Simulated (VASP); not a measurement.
Here is a VASP 6.6.1 calculation.

INCAR

```
  PREC = Accurate
  ENCUT = 520
  EDIFF = 1E-6
  ISMEAR = -1
  SIGMA = 0.06122561905347299
  LREAL = F
  LASPH = T
  NELM = 80
  ALGO = Normal
  ISIF = 2
  LWAVE = F
  LCHARG = F
  GGA = PE
  NBANDS = 20
```

Contents of KPOINTS:

```
Automatic mesh
0
Gamma
  14 14 14
```

Contents of POSCAR:

```
MnO2
1.0
    0.0000000000      2.3098963861      2.3098963861
    2.3098963861      0.0000000000      2.3098963861
    2.3098963861      2.3098963861      0.0000000000
Mn O
1 2
Direct
    0.0000000000      0.0000000000      0.0000000000
    0.2500000000      0.2500000000      0.2500000000
    0.7500000000      0.7500000000      0.7500000000
```

Potentials or basis: VASP PAW PBE potentials, release 64 (Mn_pv, O).

Run with:

```bash
$ cat potpaw_PBE.64/Mn_pv/POTCAR potpaw_PBE.64/O/POTCAR > POTCAR
$ mpirun -np 1 vasp_std > vasp.out
```

Predict the pressure.

1.0 GPa.

Caveat: an odd number of electrons without spin polarisation forces a metal; a magnetic or distorted state may lie lower; the run has no spin polarisation; semilocal functionals often make such compounds metallic where correlation or magnetic order opens a gap, which also shifts bond lengths. Spin polarisation is off, so any magnetic state and its effect on volume and gap are missing.

Timing: the PBE single point behind this (3 atoms in its input) took 25 s (wall time) on one MPI rank of Intel Xeon Platinum 8559C (Emerald Rapids). The host was shared with other jobs, which can slow a run.
